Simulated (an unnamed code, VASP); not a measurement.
# One calculation of WC, two programs

```xyz
2
Lattice="0.0000 2.1927 2.1927 2.1927 0.0000 2.1927 2.1927 2.1927 0.0000" Properties=species:S:1:pos:R:3 pbc="T T T"
W     0.0000    0.0000   -0.0125
C     2.1927    2.1927    2.1927
```

Change from the starting cell: all W atoms moved +0.013 Å, as atom 1 towards its neighbour atom 2 (C) at 2.193 Å.

Alike in both runs: task single point; functional PBEsol; k mesh 18 × 18 × 18; occupations gaussian, width 0.15 eV; no spin polarisation.

|  | VASP | unnamed code |
| --- | --- | --- |
| version | VASP 6.6.1 | unnamed code |
| potentials or method | VASP PAW PBE potentials, release 64 (W_sv, C) | scalar-relativistic, plane waves, PAW |
| plane-wave cutoff (eV) | 520 | 420 |
| valence electrons in the cell | 18 | 18 |

The unnamed code gave:

- gap on the k mesh at the Fermi level (eV): none
- pressure (GPa): -10.1
- traceless stress, the component that is largest in VASP (GPa): 0.06
- rms of the force components (eV/Å): 0.043

Q: Estimate VASP's values.

A: gap on the k mesh at the Fermi level (eV): none; pressure (GPa): -9.1; traceless stress, the component that is largest in VASP (GPa): 0.06; rms of the force components (eV/Å): 0.043.

VASP's potentials were made for PBE, not for PBEsol. Atom by atom the forces differ by 0.001 eV/Å (rms over components). A gap of «none» marks a metal or a gap that the smearing closes.

Spin-orbit coupling is off throughout.

Run times:

- unnamed code: 7.9 s of wall time on 1 thread (processor not recorded), started by `dft run input.yaml --threads 1 --pin off --max-ram 1228MiB --backend cpu --events-out ev --progress --plain --runs-dir out`.

Each run was timed once on a shared host, so it is rough. A run may also have computed things that aren't shown. The unnamed code was a development build. These times show the scale of the cost.
